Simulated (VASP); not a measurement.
Set up this calculation in VASP 6.6.1, as the native input.

| Property | Result |
| --- | --- |
| Task | single point |
| Functional | LDA |
| Potentials or basis | VASP PAW LDA potentials, release 64 (Ga_d, Sb) |
| Cutoff | 500 eV |
| k mesh | 10 × 10 × 10 |
| Occupations | gaussian, width 0.1 eV |
| Spin | no spin polarisation |
| Dipole correction | no |
| Further INCAR settings | ALGO = Normal; EDIFF = 1e-06; NBANDS = 16 |

The structure of GaSb lies in POSCAR:

```
GaSb
1.0
    0.0189038098      3.0359518547      3.0170480449
    3.0359518547      0.0189038098      3.0170480449
    3.0548556645      3.0548556645      0.0000000000
Ga Sb
1 1
Direct
    0.0009258821      0.0009258821     -0.0009258821
    0.2490741179      0.2490741179      0.2509258821
```

This cell differs from its parent crystal: strained cell.

One way to write it, as run:

INCAR

```
PREC     = Accurate       # precision mode
ENCUT    = 500            # plane-wave cutoff, eV
EDIFF    = 1E-6           # SCF threshold, eV
ISMEAR   = 0              # smearing method
SIGMA    = 0.1            # smearing width, eV
LREAL    = F              # projectors in reciprocal space
LASPH    = T              # aspherical terms in the spheres
NELM     = 120            # most SCF steps
ALGO     = Normal         # electronic algorithm
ISIF     = 2              # what is computed and relaxed
LWAVE    = F              # write WAVECAR
LCHARG   = T              # write CHGCAR
GGA      = CA             # functional
LELF     = T              # ELF
LVHAR    = T            
NBANDS   = 16             # bands
GGA_COMPAT= F
```

KPOINTS

```
Automatic mesh
0
Gamma
  10 10 10
```

Potentials or basis: VASP PAW LDA potentials, release 64 (Ga_d, Sb).

Command:

```console
$ cat potpaw_LDA.64/Ga_d/POTCAR potpaw_LDA.64/Sb/POTCAR > POTCAR
$ mpirun -np 1 vasp_std > vasp.out
```

Results of the run:

- Pressure: -0.1 GPa
- Band gap on the k mesh: 0.05 eV

Caveat: the cell differs from its parent crystal (strained cell); semilocal functionals underestimate gaps, and a narrow one can read as zero; spin-orbit coupling is left out, which moves the levels of the heavy elements.

Wall time 78 s on 1 thread of Intel Xeon 8259CL, on a shared host, peak memory 0.27 GiB.
